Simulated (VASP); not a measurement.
Write the native input for VASP 6.6.1 that does the following.

```
Task                   : single point
Functional             : PBE
Potentials or basis    : VASP PAW PBE potentials, release 64 (Sn_d)
Cutoff                 : 520 eV
k mesh                 : 14 × 14 × 4
Occupations            : fermi-dirac, width 0.1 eV
Spin                   : no spin polarisation
Dipole correction      : no
Further INCAR settings : ALGO = Normal; EDIFF = 1e-06; NBANDS = 36
```

The structure of Sn lies in POSCAR:

```
Sn
1.0
    2.5205714373      0.0000000000      0.0000000000
   -1.2602857187      2.1828788968      0.0000000000
    0.0000000000      0.0000000000      8.2217122761
Sn
4
Direct
    0.0000000000      0.0000000000      0.0000000000
    0.0000000000      0.0000000000      0.5000000000
    0.3333333333      0.6666666667      0.2500000000
    0.6666666667      0.3333333333      0.7500000000
```

This isn't the form of Sn at room conditions, which is tetragonal (white tin).

The input as run:

INCAR

```
SYSTEM = Sn
  ALGO = Normal
  EDIFF = 1E-6
  ENCUT = 520
  GGA = PE
  ISIF = 2
  ISMEAR = -1
  LASPH = .TRUE.
  LCHARG = .FALSE.
  LREAL = .FALSE.
  LWAVE = .FALSE.
  NBANDS = 36
  NELM = 60
  PREC = Accurate
  SIGMA = 0.1
```

KPOINTS

```
k-points
0
G
  14 14 4
  0 0 0
```

Potentials or basis: VASP PAW PBE potentials, release 64 (Sn_d).

Command:

```bash
$ cat potpaw_PBE.64/Sn_d/POTCAR > POTCAR
$ mpirun -np 1 vasp_std > vasp.out
```

Results of the run:

```yaml
Pressure: 371.1 GPa
Band_gap_on_the_k_mesh: zero (bands 28 and 29 overlap by 12.23 eV)
```

Caveat: the cell stands under pressure; spin-orbit coupling is left out, which moves the levels of the heavy elements.

Wall time 100 s on 1 thread of Oxide Virtual Turin-like Processor, with other jobs on the host, peak memory 0.18 GiB.
